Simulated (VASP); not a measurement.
The system is Ga3F2.

```
Ga F
1.0
     3.77185    0.00000    0.00000
    -1.88593    3.26652    0.00000
     0.00000    0.00000    5.86839
Ga F
3 2
Direct
  0.00000 0.00000 0.00000
  0.33333 0.66667 0.64500
  0.66667 0.33333 0.35500
  0.33333 0.66667 0.24500
  0.66667 0.33333 0.75500
```

| Item | Value |
| --- | --- |
| Program | VASP 6.6.1 |
| Task | relaxation of cell and atoms |
| Functional | PBE |
| Potentials or basis | VASP PAW PBE potentials, release 64 (Ga_d, F) |
| Cutoff | 600 eV |
| k mesh | 6 × 6 × 4 |
| Occupations | gaussian, width 0.1 eV |
| Spin | no spin polarisation |

At the start: pressure 21.8 GPa; volume 14.46 Å³/atom.

How do energy, volume and symmetry change on relaxing?

Over 20 steps the energy falls by 370.0 meV/atom and the volume is 18.14 Å³/atom (+25.5 %); space group P-3m1 (No. 164, to 0.1 Å) before and after.

Step by step:
| step | energy change (eV) | largest force (eV/Å) | pressure (GPa) | volume (Å³) |
| --- | --- | --- | --- | --- |
| 1 | 0.0000 | 1.4945 | 21.82 | 72.30 |
| 2 | -1.4451 | 0.4605 | 0.97 | 94.93 |
| 3 | -1.4565 | 0.3629 | -0.71 | 98.86 |
| 4 | -1.4577 | 0.3844 | -0.38 | 97.93 |
| 5 | -1.4573 | 0.3979 | -0.12 | 97.37 |
| 6 | -1.4754 | 0.4091 | -0.14 | 96.97 |
| 7 | -1.5313 | 0.4333 | 0.04 | 95.78 |
| 8 | -1.6426 | 0.4037 | 0.40 | 93.37 |
| 9 | -1.7178 | 0.4168 | 2.16 | 88.46 |
| 10 | -1.7275 | 0.3843 | 1.48 | 89.90 |
| 11 | -1.7518 | 0.3477 | 0.82 | 90.95 |
| 12 | -1.7676 | 0.2764 | -0.23 | 92.84 |
| 13 | -1.7760 | 0.2576 | -0.14 | 92.60 |
| 14 | -1.7974 | 0.1733 | 0.01 | 91.87 |
| 15 | -1.8149 | 0.2007 | 0.31 | 90.41 |
| 16 | -1.8273 | 0.1655 | -0.10 | 91.30 |
| 17 | -1.8344 | 0.1216 | -0.59 | 92.30 |
| 18 | -1.8443 | 0.0729 | 0.01 | 91.02 |
| 19 | -1.8463 | 0.0592 | 0.40 | 90.17 |
| 20 | -1.8500 | 0.0207 | 0.10 | 90.72 |

Final structure:
```xyz
5
Lattice="3.7797 0.0000 0.0000 -1.8899 3.2733 0.0000 0.0000 0.0000 7.3323" Properties=species:S:1:pos:R:3 pbc="T T T"
Ga   -1.8899    3.2733    0.0000
Ga    0.0000    2.1822    4.6142
Ga    1.8899    1.0911    2.7181
F     0.0000    2.1822    1.3571
F     1.8899    1.0911    5.9752
```

Caveat: the volume moved by over 15 % at a fixed basis, so the end points are rough.

Cost: the PBE cell relaxation behind this (5 atoms in its input) took 12 min (wall time) on one MPI rank of Intel Xeon Platinum 8488C (Sapphire Rapids). Launch command: `mpirun -np 1 vasp_std > vasp.out`. The host was shared, so the time is rough.
